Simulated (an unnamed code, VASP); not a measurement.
SrO: VASP beside the unnamed code

```
CELL_PARAMETERS angstrom
0.00000 2.57989 2.57989
2.57989 0.00000 2.57989
2.57989 2.57989 0.00000
ATOMIC_POSITIONS crystal
Sr 0.00000 0.00000 0.00000
O 0.50000 0.50000 0.50000
```

Alike in both runs: task single point; functional PBE-based screened hybrid with a share of 0.2 of exact exchange and HFSCREEN = 0.5; k mesh 4 × 4 × 4; no spin polarisation.

|  | VASP | unnamed code |
| --- | --- | --- |
| version | VASP 6.6.1 | unnamed code |
| potentials or method | VASP PAW PBE potentials, release 64 (Sr_sv, O) | plane waves |
| plane-wave cutoff (eV) | 520 | 420 |
| occupations | gaussian, width 0.01 eV | fixed |
| valence electrons in the cell | 16 | 16 |

```tsv
	VASP	unnamed code	unnamed code less VASP
gap on the k mesh at the Fermi level (eV)	3.93	3.98	+0.048
pressure (GPa)	0.9	0.3	-0.52
```

VASP's potentials were made for PBE, not for PBE-based screened hybrid. The unnamed code's warnings: stress exchange threshold loose, stress scf threshold loose.

The k mesh is coarse, so the values compare programs but aren't converged.

How long it took:

|  | VASP | unnamed code |
| --- | --- | --- |
| wall time | not given | 4.3 s |
| run on | 1 core | 4 threads |
| processor | Intel Xeon Platinum 8259CL (Skylake/Cascade Lake) | Arm Neoverse N1 |
| launch command | `mpirun -np 1 vasp_std > vasp.out` | `dft run input.yaml --threads 4 --pin off --max-ram 3686MiB --backend cpu --events-out ev --progress --plain --runs-dir out` |

Each run was timed once on a shared host, so it is rough. A run may also have computed things that aren't shown. The unnamed code was a development build.
